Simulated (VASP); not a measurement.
# Mg3S2 (P4/mmm) in VASP: single point with PBE

Aim: the single point of Mg3S2 with PBE.

All numbers are computed with VASP 6.6.1; they aren't measurements. Logs are shortened: lines on timing, memory, paths and dates and some standing lists are left out, and cuts for length are marked.

### Step 1. The cell of the first run

It takes space group P4/mmm (No. 123, tetragonal). The conventional cell has a = 4.865 Å, b = 4.865 Å, c = 5.889 Å, α = 90.00°, β = 90.00°, γ = 90.00°. Mg (site symmetry 4mm) has 4 S at 2.86 Å and 6 Mg at 2.87 to 3.76 Å within 3.8 Å. Within 3.2 Å of Mg (site symmetry 4/mmm) lie 4 S at 2.43 Å. Within 3.2 Å of S (site symmetry mmm) lie 6 Mg at 2.43 to 2.86 Å.

The cell was generated, and may not be a known phase.

### Step 2. Single point, PBE

INCAR reads:

```
  PREC = Accurate
  ENCUT = 600
  EDIFF = 1E-6
  ISMEAR = 0
  SIGMA = 0.2
  LREAL = F
  LASPH = T
  NELM = 120
  ALGO = Normal
  ISIF = 2
  LWAVE = F
  LCHARG = F
  GGA = PE
  NBANDS = 17
  GGA_COMPAT = F
```

KPOINTS reads:

```
regular mesh
0
Gamma
  4 4 3
```

POSCAR reads:

```
Mg3S2
1.0
    4.8646435325      0.0000000000      0.0000000000
    0.0000000000      4.8646435325      0.0000000000
    0.0000000000      0.0000000000      5.8889945135
Mg S
3 2
Direct
    0.5000000000      0.5000000000      0.2433902292
    0.5000000000      0.5000000000      0.7566097708
    0.0000000000      0.0000000000      0.5000000000
    0.0000000000      0.5000000000      0.5000000000
    0.5000000000      0.0000000000      0.5000000000
```

Potentials or basis: VASP PAW PBE potentials, release 64 (Mg, S).

Launch:

```sh
$ cat potpaw_PBE.64/Mg/POTCAR potpaw_PBE.64/S/POTCAR > POTCAR
$ mpirun -np 1 vasp_std > vasp.out
```

OUTCAR:

```text
PREC = Accurate
   ENCUT = 600
   EDIFF = 1E-6
   ISMEAR = 0
   LREAL = F
   LASPH = T
   NELM = 120
   ISIF = 2
   GGA = PE

 ion  position               nearest neighbor table
   1  0.500  0.500  0.243-   4 2.86   5 2.86   5 2.86   4 2.86   2 2.87   2 3.02
   2  0.500  0.500  0.757-   4 2.86   5 2.86   5 2.86   4 2.86   1 2.87   1 3.02
   3  0.000  0.000  0.500-   4 2.43   5 2.43   4 2.43   5 2.43
   4  0.000  0.500  0.500-   3 2.43   3 2.43   1 2.86   2 2.86   1 2.86   2 2.86
   5  0.500  0.000  0.500-   3 2.43   3 2.43   1 2.86   1 2.86   2 2.86   2 2.86

  LATTYP: Found a simple tetragonal cell.
 ALAT       =     4.8646435325
 C/A-ratio  =     1.2105706151

  Lattice vectors:

 A1 = (   4.8646435325,   0.0000000000,   0.0000000000)
 A2 = (   0.0000000000,   4.8646435325,   0.0000000000)
 A3 = (   0.0000000000,   0.0000000000,   5.8889945135)

Analysis of symmetry for initial positions (statically):
=====================================================================
 Subroutine PRICEL returns:
 Original cell was already a primitive cell.

 Routine SETGRP: Setting up the symmetry group for a
 simple tetragonal supercell.

 Subroutine GETGRP returns: Found 16 space group operations
 (whereof 16 operations were pure point group operations)
 out of a pool of 16 trial point group operations.

The static configuration has the point symmetry D_4h.

Analysis of symmetry for dynamics (positions and initial velocities):
=====================================================================
 Subroutine PRICEL returns:
 Original cell was already a primitive cell.

 Routine SETGRP: Setting up the symmetry group for a
 simple tetragonal supercell.

 Subroutine GETGRP returns: Found 16 space group operations
 (whereof 16 operations were pure point group operations)
 out of a pool of 16 trial point group operations.

The dynamic configuration has the point symmetry D_4h.

 Subroutine INISYM returns: Found 16 space group operations
 (whereof 16 operations are pure point group operations),
 and found     1 'primitive' translations

----------------------------------------------------------------------------------------

                                     Primitive cell

  volume of cell :     139.3616

  direct lattice vectors                    reciprocal lattice vectors
     4.864643532  0.000000000  0.000000000     0.205564908  0.000000000  0.000000000
     0.000000000  4.864643532  0.000000000     0.000000000  0.205564908  0.000000000
     0.000000000  0.000000000  5.888994514     0.000000000  0.000000000  0.169808275

  length of vectors
     4.864643532  4.864643532  5.888994514     0.205564908  0.205564908  0.169808275

  position of ions in fractional coordinates (direct lattice)
     0.500000000  0.500000000  0.243390229
     0.500000000  0.500000000  0.756609771
     0.000000000  0.000000000  0.500000000
     0.000000000  0.500000000  0.500000000
     0.500000000  0.000000000  0.500000000

  ion indices of the primitive-cell ions
   primitive index   ion index
                 1           1
                 2           2
                 3           3
                 4           4
                 5           5

----------------------------------------------------------------------------------------

 KPOINTS: regular mesh

Automatic generation of k-mesh.
 Grid dimensions read from file:
 generate k-points for:    4    4    3

 Generating k-lattice:

  Cartesian coordinates                     Fractional coordinates (reciprocal lattice)
     0.051391227  0.000000000  0.000000000     0.250000000  0.000000000  0.000000000
     0.000000000  0.051391227  0.000000000     0.000000000  0.250000000  0.000000000
     0.000000000  0.000000000  0.056602758     0.000000000  0.000000000  0.333333333

  Length of vectors
     0.051391227  0.051391227  0.056602758

  Shift w.r.t. Gamma in fractional coordinates (k-lattice)
     0.000000000  0.000000000  0.000000000

 Subroutine IBZKPT returns following result:
 ===========================================

 Found     12 irreducible k-points:

 Following reciprocal coordinates:
            Coordinates               Weight
  0.000000  0.000000  0.000000      1.000000
  0.250000  0.000000  0.000000      4.000000
  0.500000  0.000000  0.000000      2.000000
  0.250000  0.250000  0.000000      4.000000
  0.500000  0.250000  0.000000      4.000000
  0.500000  0.500000  0.000000      1.000000
  0.000000  0.000000  0.333333      2.000000
  0.250000  0.000000  0.333333      8.000000
  0.500000  0.000000  0.333333      4.000000
  0.250000  0.250000  0.333333      8.000000
  0.500000  0.250000  0.333333      8.000000
  0.500000  0.500000  0.333333      2.000000
   k-points           NKPTS =     12   k-points in BZ     NKDIM =     12   number of bands    NBANDS=     17
   number of dos      NEDOS =    301   number of ions     NIONS =      5
   total plane-waves  NPLWV =  76800
   dimension x,y,z NGX =    40 NGY =   40 NGZ =   48
   dimension x,y,z NGXF=    80 NGYF=   80 NGZF=   96
   ions per type =               3   2
   NGX,Y,Z   is equivalent  to a cutoff of  13.67, 13.67, 13.55 a.u.
   NGXF,Y,Z  is equivalent  to a cutoff of  27.34, 27.34, 27.10 a.u.
 SYSTEM =  unknown system
   PREC   = accura    normal or accurate (medium, high low for compatibility)
   ISTART =      0    job   : 0-new  1-cont  2-samecut
   ICHARG =      2    charge: 1-file 2-atom 10-const
   ISPIN  =      1    spin polarized calculation?
   LNONCOLLINEAR =      F non collinear calculations
   LSORBIT =      F    spin-orbit coupling
   LASPH  =      T    aspherical Exc in radial PAW
   ENCUT  =  600.0 eV  44.10 Ry    6.64 a.u.   9.72  9.72 11.76*2*pi/ulx,y,z
   NELM   =    120;   NELMIN=  2; NELMDL= -5     # of ELM steps
   EDIFF  = 0.1E-05   stopping-criterion for ELM
   LREAL  =      F    real-space projection
[... 7 lines left out ...]
   TEBEG  =    0.0;   TEEND  =   0.0 temperature during run
   PSTRESS=    0.0 pullay stress
   NELECT =      18.0000    total number of electrons
   NUPDOWN=      -1.0000    fix difference up-down
   EMIN   =  10.00;   EMAX   =-10.00  energy-range for DOS
   EFERMI =   0.00;   METHOD = LEGACY
   ISMEAR =     0;   SIGMA  =   0.20  broadening in eV -4-tet -1-fermi 0-gaus
   EFERMI_NEDOS =   21; number of points for ismear=-14 and -15
   IALGO  =     38    algorithm
   IMIX   =      4    mixing-type and parameters
     AMIX     =   0.40;   BMIX     =  1.00
     AMIX_MAG =   1.60;   BMIX_MAG =  1.00
  volume/ion in A,a.u.               =      27.87       188.09
  Fermi-wavevector in a.u.,A,eV,Ry     =   0.827532  1.563808  9.317387  0.684809
  Thomas-Fermi vector in A             =   1.939752
   LORBIT       =      0    0 simple, 1 ext, 2 COOP (PROOUT), +10 PAW based schemes
   GGA     = PE    functional components
   LHFCALC =     F    Hartree Fock is set to
   AEXX    =    0.0000 exact exchange contribution
   IVDW    =     0    specifies the selected vdW correction
   LEPSILON=     F    determine dielectric tensor
   LRPA    =     F    only Hartree local field effects (RPA)
 non-spin polarized calculation
 Gauss-broadening in eV      SIGMA  =   0.20
  energy-cutoff  :      600.00
  volume of cell :      139.36
 maximum number of plane-waves:      4676
 NGX is ok and might be reduce to    40

 number of electron      18.0000002 magnetization

 Free energy of the ion-electron system (eV)
  ---------------------------------------------------
  ext. energy  EPLUGINS =         0.00000000
  ---------------------------------------------------
  free energy    TOTEN  =       -16.26541398 eV

  energy without entropy =      -16.26156979  energy(sigma->0) =      -16.26349189

 E-fermi :   2.1162     XC(G=0):  -7.4927

 val. band max:        1.9722769093   @ k =   0.5000   0.5000   0.0000
 cond. band min:       2.3141235206   @ k =   0.0000   0.0000   0.0000
 fundamental gap:      0.3418466113
 Fermi energy:         2.1161977910

 k-point     1 :       0.0000    0.0000    0.0000
  band No.  band energies     occupation
      1     -11.5895      2.00000
      2     -10.0939      2.00000
      3      -2.8817      2.00000
      4      -2.8817      2.00000
      5      -2.1665      2.00000
      6      -0.1394      2.00000
[... 9 lines left out ...]
     16       6.6254      0.00000
     17       7.0514      0.00000

 k-point     2 :       0.2500    0.0000    0.0000
  band No.  band energies     occupation
      1     -11.3877      2.00000
      2     -10.3271      2.00000
      3      -2.8564      2.00000
      4      -2.5976      2.00000
      5      -1.9113      2.00000
      6      -1.1642      2.00000
[... 9 lines left out ...]
     16       6.8157      0.00000
     17       7.5609      0.00000

 k-point     3 :       0.5000    0.0000    0.0000
  band No.  band energies     occupation
      1     -10.8818      2.00000
      2     -10.8668      2.00000
      3      -2.3532      2.00000
      4      -2.3116      2.00000
      5      -1.9087      2.00000
      6      -1.6355      2.00000
[... 9 lines left out ...]
     16       7.0932      0.00000
     17       7.9641      0.00000

 k-point     4 :       0.2500    0.2500    0.0000
  band No.  band energies     occupation
      1     -11.2183      2.00000
      2     -10.4544      2.00000
      3      -3.6020      2.00000
      4      -2.5185      2.00000
      5      -1.6850      2.00000
      6      -1.4916      2.00000
[... 9 lines left out ...]
     16       7.6602      0.00000
     17       7.7093      0.00000
[... 103 lines left out ...]
      1     -11.2122      2.00000
      2     -10.4514      2.00000
      3      -3.5682      2.00000
      4      -2.4726      2.00000
      5      -2.0380      2.00000
      6      -1.4788      2.00000
[... 9 lines left out ...]
     16       7.6208      0.00000
     17       7.8174      0.00000

 k-point    11 :       0.5000    0.2500    0.3333
  band No.  band energies     occupation
      1     -10.8170      2.00000
      2     -10.8085      2.00000
      3      -3.5027      2.00000
      4      -3.5022      2.00000
      5      -1.4463      2.00000
      6      -1.2871      2.00000
[... 9 lines left out ...]
     16       7.6011      0.00000
     17       7.6357      0.00000

 k-point    12 :       0.5000    0.5000    0.3333
  band No.  band energies     occupation
      1     -10.7534      2.00000
      2     -10.7534      2.00000
      3      -4.0848      2.00000
      4      -4.0585      2.00000
      5      -1.1723      2.00000
      6      -1.1723      2.00000
[... 9 lines left out ...]
     16       7.1739      0.00000
     17       7.7909      0.00000

------------------------ aborting loop because EDIFF is reached ----------------------------------------

  FORCE on cell =-STRESS in cart. coord.  units (eV):
  Direction    XX          YY          ZZ          XY          YZ          ZX
  --------------------------------------------------------------------------------------
  -------------------------------------------------------------------------------------
  Total       -0.0635258     -0.0635258     -0.1581823      0.0000000     -0.0000000     -0.0000000
  in kB       -0.7303273     -0.7303273     -1.8185504      0.0000000     -0.0000000     -0.0000000
  external PRESSURE =      -1.0930684 kB  Pullay stress =       0.0000000 kB

 VOLUME and BASIS-vectors are now :
 -----------------------------------------------------------------------------
  energy-cutoff  :      600.00
  volume of cell :      139.36
      direct lattice vectors                 reciprocal lattice vectors
     4.864643532  0.000000000  0.000000000     0.205564908  0.000000000  0.000000000
     0.000000000  4.864643532  0.000000000     0.000000000  0.205564908  0.000000000
     0.000000000  0.000000000  5.888994514     0.000000000  0.000000000  0.169808275

 POSITION                                       TOTAL-FORCE (eV/Angst)
 -----------------------------------------------------------------------------------
      2.43232      2.43232      1.43332         0.000000      0.000000     -0.015286
      2.43232      2.43232      4.45567        -0.000000      0.000000      0.015286
      0.00000      0.00000      2.94450        -0.000000     -0.000000      0.000000
      0.00000      2.43232      2.94450        -0.000000     -0.000000      0.000000
      2.43232      0.00000      2.94450        -0.000000     -0.000000      0.000000
 -----------------------------------------------------------------------------------
    total drift:                                0.000000      0.000000     -0.000000

  FREE ENERGIE OF THE ION-ELECTRON SYSTEM (eV)
  ---------------------------------------------------
  free  energy   TOTEN  =       -16.2654139823 eV

  energy  without entropy=      -16.2615697917  energy(sigma->0) =      -16.26349189
```

Wall time 30 s (1 thread of Intel Xeon 8481C, shared host); peak memory 0.25 GiB.

What came out:

* Free energy: -16.2654 eV
* Pressure: -0.1 GPa
* Largest force: 0.015 eV/Å
* Band gap on the k mesh: 0.34 eV (least direct gap 1.16 eV)

Forces on the atoms (eV/Å):
```
Mg   0.000  0.000 -0.015
Mg   0.000  0.000  0.015
Mg   0.000  0.000  0.000
S    0.000  0.000  0.000
S    0.000  0.000  0.000
```

Levels at points of the mesh, in eV from the valence-band top:
| k point | band 7 | band 8 | band 9 | band 10 | band 11 | band 12 |
| --- | --- | --- | --- | --- | --- | --- |
| (0.00, 0.00, 0.00) | -1.96 | -1.96 | -1.93 | 0.34 | 2.43 | 4.06 |
| (0.50, 0.00, 0.00) | -3.25 | -3.16 | -0.65 | 1.32 | 3.37 | 3.59 |
| (0.50, 0.50, 0.00) | -1.77 | -1.15 | 0.00 | 1.54 | 2.00 | 2.00 |
